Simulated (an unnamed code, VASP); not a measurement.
## Two plane-wave programs on MgSe

```
Mg Se
1.0
     0.00000    2.96893    2.96893
     2.96893    0.00000    2.96893
     2.96893    2.96893    0.00000
Mg Se
1 1
Direct
  0.00000 0.00000 0.00000
  0.25000 0.25000 0.25000
```

Alike in both runs: task single point; functional PBE; k mesh 4 × 4 × 4; no spin polarisation.

```csv
,VASP,unnamed code
version,VASP 6.6.1,unnamed code
potentials or method,"VASP PAW PBE potentials, release 64 (Mg, Se), cutoff 600 eV","scalar-relativistic, plane waves, PAW"
occupations,tetrahedron,tetrahedron-uncorrected
valence electrons in the cell,8,26
```

```tsv
	VASP	unnamed code	unnamed code less VASP
gap on the k mesh at the Fermi level (eV)	2.65	2.66	+0.007
least direct gap on the mesh (eV)	2.65	2.66	+0.007
pressure (GPa)	1.4	1.5	+0.04
```

VASP's potentials hold 8 valence electrons a cell and the unnamed code's 26, so a difference there can come from the potentials and not from the codes. The unnamed code's warnings: band table not solved further.

The k mesh is coarse, so the values compare programs but aren't converged.

Time and hardware:

|  | VASP | unnamed code |
| --- | --- | --- |
| wall time | not given | 2.8 s |
| run on | 1 core | 1 thread |
| processor | AMD EPYC 7R13 (Zen 3) | not recorded |
| launch command | `mpirun -np 1 vasp_std > vasp.out` | `dft run input.yaml --threads 1 --pin off --max-ram 1331MiB --backend cpu --events-out ev --progress --plain --runs-dir out` |

Each time is that of a single run on a shared host, so it is rough. A run may also have computed things that aren't shown. The unnamed code was a development build.
